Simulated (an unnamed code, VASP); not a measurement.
**Two plane-wave programs on Cs2Cd**

The input INCAR:

```
ALGO = Fast ; EDIFF = 1E-6
EDIFFG = -0.01 ; ENCUT = 600
GGA = PE ; IBRION = 2
ISIF = 3 ; ISMEAR = 0
LASPH = True ; LCHARG = False
LREAL = False ; LWAVE = False
NELM = 100 ; NSW = 100
PREC = Accurate ; SIGMA = 0.1
```

KPOINTS

```
k-points
0
Gamma
  10 10 10
```

Contents of POSCAR:

```
Cs2Cd
1.0
    0.0000000000      4.6873783304      4.6873783304
    4.6873783304      0.0000000000      4.6873783304
    4.6873783304      4.6873783304      0.0000000000
Cs Cd
2 1
Direct
    0.2500000000      0.2500000000      0.2500000000
    0.7500000000      0.7500000000      0.7500000000
    0.5000000000      0.5000000000      0.5000000000
```

Input for the unnamed code:

```yaml
crystal:
  lattice:
    - [0.0, 4.6873783304, 4.6873783304]
    - [4.6873783304, 0.0, 4.6873783304]
    - [4.6873783304, 4.6873783304, 0.0]
  atoms:
    - { symbol: Cs, position: [0.25, 0.25, 0.25] }
    - { symbol: Cs, position: [0.75, 0.75, 0.75] }
    - { symbol: Cd, position: [0.5, 0.5, 0.5] }
basis:
  ecutwfc: 420
kpoints:
  mp_grid: { grid: [10, 10, 10] }
hamiltonian:
  xc: pbe
scf:
  occupations: { method: gaussian, width: 0.1 }
output:
  forces: true
  stress: true
  eigenvalues: true
  write_density: true
  write_potential: true
  elf: true
  volumetric_format: npy
relax:
  adjacent_minimum: "off"
  f_tol: 0.01
  max_steps: 80
  cell: { stress_tol: 0.05 }
```

Alike in both runs: task relaxation of cell and atoms; functional PBE; k mesh 10 × 10 × 10; occupations gaussian, width 0.1 eV; no spin polarisation.

```csv
,VASP,unnamed code
version,VASP 6.6.1,unnamed code
potentials or method,"VASP PAW PBE potentials, release 64 (Cs_sv, Cd)","scalar-relativistic, plane waves, PAW"
plane-wave cutoff (eV),600,420
valence electrons in the cell,30,38
```

|  | VASP | unnamed code | unnamed code less VASP |
| --- | --- | --- | --- |
| gap on the k mesh at the Fermi level, each at its own relaxed structure (eV) | none | none | - |
| relaxed volume (Å³/atom) | 73.22 | 72.97 | -0.249 |
| relaxed length of the cell vector where the two differ most in proportion (Å) | 6.773 | 6.765 | -0.0077 |

A gap of «none» marks a metal or a gap that the smearing closes. VASP's potentials hold 30 valence electrons a cell and the unnamed code's 38, so a difference there can come from the potentials and not from the codes.

Spin-orbit coupling is off throughout.

Run times:

- unnamed code: 58 s of wall time on 1 thread of an Arm Neoverse V1, started by `dft run input.yaml --threads 1 --pin off --max-ram 2048MiB --backend cpu --events-out ev --progress --plain --runs-dir out`.

Each time is that of a single run on a host shared with other jobs, which can slow it. The unnamed code's time covers its whole relaxation, of 4 steps. The unnamed code was a development build. These times show the scale of the cost.
